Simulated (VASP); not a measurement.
Write the native input for VASP 6.6.1 that does the following.

```yaml
Task: single point
Functional: LDA
Potentials_or_basis: VASP PAW LDA potentials, release 64 (Li_sv, Nb_sv, O)
Cutoff: 750 eV
k_mesh: 6 × 6 × 4
Occupations: gaussian, width 0.05 eV
Spin: no spin polarisation
Dipole_correction: no
Further_INCAR_settings: ALGO = Normal; EDIFF = 1e-06; NBANDS = 40
```

The structure of Li5NbO5 lies in POSCAR:

```
Li5NbO5
1.0
    4.7204074502     -1.9738976616      0.0017236585
    4.7204074502      1.9738976616      0.0017236585
   -1.8219846988      0.0000000000      5.3667569358
Li Nb O
5 1 5
Direct
    0.7109411516      0.7109411516      0.3440026628
    0.6906897028      0.6906897028      0.8611561737
    0.0000000000      0.0000000000      0.5000000000
    0.3093102972      0.3093102972      0.1388438263
    0.2890588484      0.2890588484      0.6559973372
    0.0000000000      0.0000000000      0.0000000000
    0.8585194905      0.8585194905      0.1777511491
    0.8410908504      0.8410908504      0.6794328431
    0.5000000000      0.5000000000      0.0000000000
    0.1589091496      0.1589091496      0.3205671569
    0.1414805095      0.1414805095      0.8222488509
```

This cell differs from its parent crystal: atoms shifted along a free coordinate.

The input as run:

INCAR

```
PREC = Accurate
ENCUT = 750
EDIFF = 1E-6
ISMEAR = 0
SIGMA = 0.05
LREAL = False
LASPH = True
NELM = 120
ALGO = Normal
ISIF = 2
LWAVE = False
LCHARG = False
GGA = CA
NBANDS = 40
GGA_COMPAT = False
```

KPOINTS

```
Automatic mesh
0
Gamma
  6 6 4
```

Potentials or basis: VASP PAW LDA potentials, release 64 (Li_sv, Nb_sv, O).

The run is started by

```bash
$ cat potpaw_LDA.64/Li_sv/POTCAR potpaw_LDA.64/Nb_sv/POTCAR potpaw_LDA.64/O/POTCAR > POTCAR
$ mpirun -np 1 vasp_std > vasp.out
```

It gave:

```
Pressure               : 4.5 GPa
Largest force          : 1.497 eV/Å
Band gap on the k mesh : 3.26 eV (least direct gap 3.30 eV)
```

Caveat: the cell differs from its parent crystal (atoms shifted along a free coordinate); the cell stands under pressure; forces of over 1 eV/Å act on the atoms, so gaps and moduli don't describe the material at rest.

Wall time 9.6 min on 1 thread of Oxide Virtual Turin-like Processor, on a shared host, peak memory 0.42 GiB.
